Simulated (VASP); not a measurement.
Set up this calculation in VASP 6.6.1, as the native input.

* Task: relaxation of the atoms
* Functional: PBE
* Potentials or basis: VASP PAW PBE potentials, release 64 (C, Si)
* Cutoff: 520 eV
* k mesh: 2 × 2 × 2, shifted
* Occupations: gaussian, width 0.02 eV
* Spin: no spin polarisation
* Dipole correction: no
* Further INCAR settings: LREAL = Auto; ALGO = Normal; EDIFF = 1e-07; IBRION = 2; EDIFFG = -0.02; NSW = 80

The structure of Si30C (a cell with a defect) lies in POSCAR:

```
Si30C
1.0
   -5.7769209609      3.3353068718      6.3650226989
    5.7769209609     -3.3353068718      6.3650226989
    3.8512806405      6.6706137437     -6.3650226989
C Si
1 30
Direct
    0.1352011968     -0.1981321366      0.0000000000
    0.7397988032      0.5731321366      0.2500000000
    0.1147988032      0.4481321366      0.5000000000
    0.6147988032      0.9481321366      0.5000000000
    0.4897988032      0.3231321366      0.7500000000
    0.9897988032      0.8231321366      0.7500000000
    0.8647988032      0.1981321366      0.0000000000
    0.3647988032      0.6981321366      1.0000000000
    0.3231321366      0.4897988032      0.2500000000
    0.8231321366      0.9897988032      0.2500000000
    0.1981321366      0.8647988032      0.5000000000
    0.6981321366      0.3647988032      0.5000000000
    0.5731321366      0.7397988032      0.7500000000
    0.0731321366      0.2397988032      0.7500000000
    0.9481321366      0.6147988032      1.0000000000
    0.4481321366      0.1147988032      0.0000000000
    0.4268678634      0.2602011968      0.2500000000
    0.9268678634      0.7602011968      0.2500000000
    0.3018678634      0.6352011968      0.5000000000
    0.8018678634      0.1352011968      0.5000000000
    0.6768678634      0.5102011968      0.7500000000
    0.1768678634      0.0102011968      0.7500000000
    0.0518678634      0.3852011968      0.0000000000
    0.5518678634      0.8852011968      1.0000000000
    0.5102011968      0.6768678634      0.2500000000
    0.0102011968      0.1768678634      0.2500000000
    0.3852011968      0.0518678634      0.5000000000
    0.8852011968      0.5518678634      0.5000000000
    0.7602011968      0.9268678634      0.7500000000
    0.2602011968      0.4268678634      0.7500000000
    0.6352011968      0.3018678634      0.0000000000
```

This cell differs from its parent crystal: atoms taken out.

These files were run (other wordings do the same):

INCAR

```
SYSTEM = Si30C
PREC = Accurate
ENCUT = 520
EDIFF = 1E-7
ISMEAR = 0
SIGMA = 0.02
LREAL = Auto
LASPH = .TRUE.
NELM = 60
ALGO = Normal
ISIF = 2
LWAVE = .FALSE.
LCHARG = .FALSE.
GGA = PE
IBRION = 2
NSW = 80
EDIFFG = -0.02
KPAR = 2
```

KPOINTS

```
Automatic mesh
0
Gamma
  2 2 2
  0.5 0.5 0.5
```

Potentials or basis: VASP PAW PBE potentials, release 64 (C, Si).

Command:

```console
$ cat potpaw_PBE.64/C/POTCAR potpaw_PBE.64/Si/POTCAR > POTCAR
$ mpirun -np 4 vasp_std > vasp.out
```

It gave:

| Item | Value |
| --- | --- |
| Energy gained by relaxing | 83.7 meV/atom |
| Ionic steps | 29 |
| Pressure after relaxing | -3.2 GPa |
| Largest force after relaxing | 0.015 eV/Å |
| Band gap on the k mesh | 0.10 eV |

Caveat: the cell differs from its parent crystal (atoms taken out).

Wall time 20 min on 4 MPI ranks on Intel(R) Xeon(R) 6975P-C (Granite Rapids), with other jobs on the host, peak memory 0.53 GiB a rank.
